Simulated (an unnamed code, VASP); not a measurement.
Zn: VASP beside the unnamed code

INCAR

```
PREC = Accurate
ENCUT = 520
EDIFF = 1E-6
ISMEAR = -1
SIGMA = 0.1
LREAL = F
LASPH = T
NELM = 80
ALGO = Normal
ISIF = 2
LWAVE = F
LCHARG = F
GGA = CA
NBANDS = 32
```

Contents of KPOINTS:

```
Automatic mesh
0
Gamma
  16 16 4
```

Contents of POSCAR:

```
Zn
1.0
    2.4965858370      0.0000000000      0.0000000000
   -1.2482929185      2.1621067576      0.0000000000
    0.0000000000      0.0000000000      9.2755717110
Zn
4
Direct
    0.0000000000      1.0000000000      0.0000000000
    0.0000000000      0.0000000000      0.5000000000
    0.3333333333      0.6666666667      0.2500000000
    0.6666666667      0.3333333333      0.7500000000
```

Input for the unnamed code:

```yaml
crystal:
  lattice:
    - [2.496585837, 0.0, 0.0]
    - [-1.2482929185, 2.1621067576, 0.0]
    - [0.0, 0.0, 9.275571711]
  atoms:
    - { symbol: Zn, position: [0.0, 1.0, 0.0] }
    - { symbol: Zn, position: [0.0, 0.0, 0.5] }
    - { symbol: Zn, position: [0.3333333333, 0.6666666667, 0.25] }
    - { symbol: Zn, position: [0.6666666667, 0.3333333333, 0.75] }
hamiltonian:
  xc: lda
  pseudopotentials:
    kind: paw
    paw:
      Zn: "pseudopotentials/Zn.paw"
basis:
  ecutwfc: 420
  fft_grid_basis: typed
kpoints:
  mp_grid: { grid: [16, 16, 4], shift: [0, 0, 0] }
magnetization:
  spin_polarized: false
scf:
  occupations: { method: fermi_dirac, width: 0.1 }
  lower_state_search: "off"
output:
  stress: true
```

Alike in both runs: task single point; functional LDA; k mesh 16 × 16 × 4; occupations fermi-dirac, width 0.1 eV; no spin polarisation.

|  | VASP | unnamed code |
| --- | --- | --- |
| version | VASP 6.6.1 | unnamed code |
| potentials or method | VASP PAW LDA potentials, release 64 (Zn) | plane waves (420 eV) with PAW, scalar-relativistic |
| plane-wave cutoff (eV) | 520 | 420 |
| valence electrons in the cell | 48 | 48 |

The unnamed code gave:

| Quantity | Value |
| --- | --- |
| pressure (GPa) | 10.7 |
| traceless stress, the component that is largest in VASP (GPa) | -3.18 |

Question: Which values does VASP return?

Answer: Pressure (GPa): 11.7; traceless stress, the component that is largest in VASP (GPa): -3.46.

The unnamed code warns that its potentials were made for another functional, while VASP's fit it. LDA's correlation is that of Perdew and Zunger in VASP and of Perdew and Wang (1992) in the unnamed code.

Time and hardware:

- unnamed code: 2 s of wall time on 2 threads of an Intel Xeon 6975P-C (Granite Rapids), started by `dft run input.yaml --threads 2 --pin off --max-ram 5120MiB --backend cpu --events-out ev --progress --plain --runs-dir out`.

Each time is that of a single run on a shared host, so it is rough. A time includes anything else that the run computed. The unnamed code was a development build.
